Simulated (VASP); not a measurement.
Slab: PdS2, a slab with vacuum.

```xyz
3
Lattice="3.5133 0.0000 0.0000 -1.7566 3.0426 0.0000 0.0000 0.0000 29.7413" Properties=species:S:1:pos:R:3 pbc="T T T"
Pd    0.0000    0.0000    9.0000
S     0.0000    2.0284   10.2553
S     1.7566    1.0142    7.7447
```

Base run:

* Program: VASP 6.6.1
* Functional: r2SCAN
* Potentials or basis: VASP PAW PBE potentials, release 64 (Pd, S)
* Cutoff: 440 eV
* k mesh: 6 × 6 × 1
* Occupations: gaussian, width 0.01 eV
* Spin: no spin polarisation

Its results: band gap on the k mesh 1.66 eV, indirect (least direct gap 1.77 eV); largest force 0.021 eV/Å.

Problem. The run is repeated on the same cell with these changes: functional from r2SCAN to PBE; cutoff from 440 eV to 400 eV; further incar settings from ALGO = Normal; EDIFF = 1e-06; NBANDS = 18 to ALGO = Normal; EDIFF = 1e-06; NBANDS = 18; NELMDL = -8. What comes out?

Solution. Band gap on the k mesh 1.49 eV, indirect (least direct gap 1.58 eV); largest force 0.050 eV/Å.

Caveats: the PAW data sets were made with another functional, which shifts forces and pressure a little (some runs).

A k mesh can miss the band edges.

Wall time of the runs with 3 atoms in the input: PBE single point, 58 s; r2SCAN single point, 2.9 min. They ran on one MPI rank of Intel Xeon 6975P-C. Launch command: `mpirun -np 1 vasp_std > vasp.out`. The times give a sense of scale, and aren't a controlled comparison. The hosts were shared, so the times are rough.
